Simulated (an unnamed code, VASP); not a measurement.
## Two plane-wave programs on Be3BiSb

```
CELL_PARAMETERS angstrom
5.15566 0.00000 0.00000
0.00000 5.15566 0.00000
0.00000 0.00000 5.15566
ATOMIC_POSITIONS crystal
Bi 0.00000 0.00000 0.00000
Sb 0.50000 0.50000 0.50000
Be 0.50000 0.50000 0.00000
Be 0.50000 0.00000 0.50000
Be 0.00000 0.50000 0.50000
```

Alike in both runs: task single point; functional PBEsol; k mesh 4 × 4 × 4; occupations gaussian, width 0.05 eV; no spin polarisation.

```csv
,VASP,unnamed code
version,VASP 6.6.1,unnamed code
potentials or method,"VASP PAW PBE potentials, release 64 (Bi_d, Sb, Be)","scalar-relativistic, plane waves, PAW"
plane-wave cutoff (eV),600,420
valence electrons in the cell,26,36
```

```csv
,VASP,unnamed code,unnamed code less VASP
gap on the k mesh at the Fermi level (eV),none,none,-
pressure (GPa),-9.1,-9.3,-0.16
```

VASP's potentials were made for PBE, not for PBEsol. A gap of «none» marks a metal or a gap that the smearing closes. The functional is the same, so the differences come from potentials, cutoffs and numerics. VASP's potentials hold 26 valence electrons a cell and the unnamed code's 36, so a difference there can come from the potentials and not from the codes.

Neither program's run includes spin-orbit coupling.

Run times:

|  | VASP | unnamed code |
| --- | --- | --- |
| wall time | not given | 5.5 s |
| run on | 1 core | 1 thread |
| processor | Intel Xeon 8259CL | Arm Neoverse N1 |
| launch command | `mpirun -np 1 vasp_std > vasp.out` | `dft run input.yaml --threads 1 --pin off --max-ram 1228MiB --backend cpu --events-out ev --progress --plain --runs-dir out` |

Each run was timed once on a shared host, so it is rough. A time includes anything else that the run computed. The unnamed code was a development build.
